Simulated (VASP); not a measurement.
Input of a VASP 6.6.1 run:

INCAR

```
SYSTEM = LaTa2GeN3
ALGO = Normal
EDIFF = 1E-6
ENCUT = 600
GGA = PE
GGA_COMPAT = .FALSE.
ISIF = 2
ISMEAR = 0
LASPH = .TRUE.
LCHARG = .FALSE.
LMAXMIX = 6
LREAL = .FALSE.
LWAVE = .FALSE.
NBANDS = 40
NELM = 200
PREC = Accurate
SIGMA = 0.15
```

Contents of KPOINTS:

```
k-points
0
G
  3 3 2
  0 0 0
```

Contents of POSCAR:

```
LaTa2GeN3
1.0
    3.0176303910      0.0000000000      0.0000000000
    0.0000000000      3.0176303910      0.0000000000
    0.0000000000      0.0000000000     10.9267175752
La Ta Ge N
1 2 1 3
Direct
    0.5000000000      0.5000000000      0.0000000000
    0.5000000000      0.5000000000      0.7274991098
    0.5000000000      0.5000000000      0.2725008902
    0.0000000000      0.0000000000      0.5000000000
    0.0000000000      0.0000000000      0.3118814582
    0.0000000000      0.0000000000      0.6881185418
    0.5000000000      0.5000000000      0.5000000000
```

Potentials or basis: VASP PAW PBE potentials, release 64 (La, Ta_pv, Ge_d, N).

The run is started by

```bash
$ cat potpaw_PBE.64/La/POTCAR potpaw_PBE.64/Ta_pv/POTCAR potpaw_PBE.64/Ge_d/POTCAR potpaw_PBE.64/N/POTCAR > POTCAR
$ mpirun -np 1 vasp_std > vasp.out
```

(1) Estimate the band gap on the k mesh.

(2) What does it give for the largest force?

(3) Predict the pressure.

Answers

(1) zero (bands 31 and 32 overlap by 0.95 eV).

(2) 0.048 eV/Å.

(3) 0.0 GPa.

Caveat: the k points lie up to 0.69 Å⁻¹ apart, too coarse for converged energies and pressures of a metal; spin-orbit coupling is left out, which moves the levels of the heavy elements.

Timing: the PBE single point behind this (7 atoms in its input) took 42 s of wall time on one MPI rank of Intel Xeon 8481C. The host was shared with other jobs, which can slow a run.
